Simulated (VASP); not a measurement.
Input of a VASP 6.6.1 run:

File INCAR:

```
PREC = Accurate
ENCUT = 400
EDIFF = 1E-6
ISMEAR = 0
SIGMA = 0.05
LREAL = F
LASPH = T
NELM = 120
ALGO = Normal
ISIF = 2
LWAVE = F
LCHARG = F
GGA = PS
NBANDS = 48
GGA_COMPAT = F
```

Contents of KPOINTS:

```
Automatic mesh
0
Gamma
  2 2 2
```

Contents of POSCAR:

```
Si
1.0
    0.0000000000      5.4300000000      5.4300000000
    5.4300000000      0.0000000000      5.4300000000
    5.4300000000      5.4300000000      0.0000000000
Si
17
Direct
    0.0044938764      0.0024867287      0.0023835899
    0.1344754376      0.1235973121      0.1238157006
    0.0182475895     -0.0415123256      0.5178079946
    0.1312354564      0.1065688952      0.6311073810
    0.0182254818      0.5175952653     -0.0412478756
    0.1313438386      0.6312005953      0.1064565551
   -0.0265429307      0.4737496499      0.4736274929
    0.1011161557      0.6002819676      0.6005341245
    0.5092218253      0.0086932607      0.0088528450
    0.6331248699      0.1330836009      0.1330683838
    0.5024853132      0.0026909452      0.5044278303
    0.6243656856      0.1236429847      0.6341017249
    0.5025906245      0.5044367026      0.0026930885
    0.6243889280      0.6339404672      0.1238851869
    0.4593617826      0.5175462283      0.5177380024
    0.6063319622      0.6314224041      0.6314374684
    0.8370911035      0.3361345174      0.3364244069
```

Potentials or basis: VASP PAW PBE potentials, release 64 (Si).

Launch:

```sh
$ cat potpaw_PBE.64/Si/POTCAR > POTCAR
$ mpirun -np 1 vasp_std > vasp.out
```

Question: What does it give for the pressure?

Answer: 2.4 GPa.

Question: Estimate the largest force.

Answer: 0.018 eV/Å.

Forces in eV/Å, atoms in the order of the input:
```
Si   0.012 -0.005 -0.008
Si  -0.013 -0.002  0.000
Si   0.009 -0.008  0.010
Si   0.011 -0.002  0.010
Si   0.010  0.011 -0.006
Si   0.010  0.008 -0.006
Si  -0.014 -0.007 -0.009
Si  -0.009 -0.008 -0.008
Si   0.008  0.005  0.006
Si   0.004  0.008  0.007
Si  -0.011 -0.005  0.010
Si   0.001 -0.005 -0.012
Si  -0.010  0.008 -0.007
Si   0.000 -0.012 -0.004
Si  -0.001  0.011  0.011
Si  -0.013  0.006  0.006
Si   0.006 -0.004 -0.001
```

Caveat: the k points lie up to 0.50 Å⁻¹ apart; the PAW data sets were made with another functional, which shifts forces and pressure a little.

Cost: the PBEsol single point behind this (17 atoms in its input) took 2.8 min on one MPI rank of AMD EPYC (Zen 3). The host was shared, so the time is rough.
